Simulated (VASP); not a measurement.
Input of a VASP 6.6.1 run:

INCAR

```
SYSTEM = InP
ALGO     = Normal         ! electronic algorithm
DIPOL    = 0.5 0.5 0.500
EDIFF    = 1E-6           ! SCF threshold, eV
ENCUT    = 520            ! plane-wave cutoff, eV
GGA      = PE             ! functional
IDIPOL   = 3            
ISIF     = 2              ! what is computed and relaxed
ISMEAR   = 0              ! smearing method
LASPH    = .TRUE.         ! aspherical terms in the spheres
LCHARG   = .TRUE.         ! write CHGCAR
LDIPOL   = .TRUE.       
LELF     = .TRUE.         ! ELF
LREAL    = .FALSE.        ! projectors in reciprocal space
LVACPOTAV= .TRUE.       
LVHAR    = .TRUE.       
LWAVE    = .FALSE.        ! write WAVECAR
NBANDS   = 66             ! bands
NELM     = 60             ! most SCF steps
PREC     = Accurate       ! precision mode
SIGMA    = 0.1            ! smearing width, eV
```

File KPOINTS:

```
k-points
0
G
  9 6 1
  0 0 0
```

File POSCAR:

```
InP
1.0
    3.9175984287      0.0000000000      0.0000000000
    0.0000000000      5.5403208297      0.0000000000
    0.0000000000      0.0000000000     24.7939960717
In P
6 6
Direct
    0.5000000000      0.5000000000      0.3024925864
    0.0000000000      0.0000000000      0.3814955519
    0.5000000000      0.5000000000      0.4604985173
    0.0000000000      0.0000000000      0.5395014827
    0.5000000000      0.5000000000      0.6185044481
    0.0000000000      0.0000000000      0.6975074136
    0.5000000000      0.0000000000      0.3024925864
    0.0000000000      0.5000000000      0.3814955519
    0.5000000000      0.0000000000      0.4604985173
    0.0000000000      0.5000000000      0.5395014827
    0.5000000000      0.0000000000      0.6185044481
    0.0000000000      0.5000000000      0.6975074136
```

Potentials or basis: VASP PAW PBE potentials, release 64 (In_d, P).

Command:

```bash
$ cat potpaw_PBE.64/In_d/POTCAR potpaw_PBE.64/P/POTCAR > POTCAR
$ mpirun -np 1 vasp_std > vasp.out
```

**Question.** What does it give for the largest force?

**Answer.** 0.578 eV/Å.

**Question.** Estimate the band gap on the k mesh.

**Answer.** Zero (bands 54 and 55 overlap by 1.10 eV).

Forces in eV/Å, atoms in the order of the input:
```
In   0.000  0.000  0.457
In   0.000  0.000 -0.578
In   0.000  0.000  0.157
In   0.000  0.000 -0.157
In   0.000  0.000  0.578
In   0.000  0.000 -0.457
P    0.000  0.000  0.336
P    0.000  0.000 -0.393
P    0.000  0.000  0.188
P    0.000  0.000 -0.188
P    0.000  0.000  0.393
P    0.000  0.000 -0.336
```

Caveat: spin-orbit coupling is left out, which moves the levels of the heavy elements.

Run time: the PBE single point behind this (12 atoms in its input) took 18 min of wall time on one MPI rank of Intel Xeon 6975P-C (Granite Rapids). The host was shared, so the time is rough.
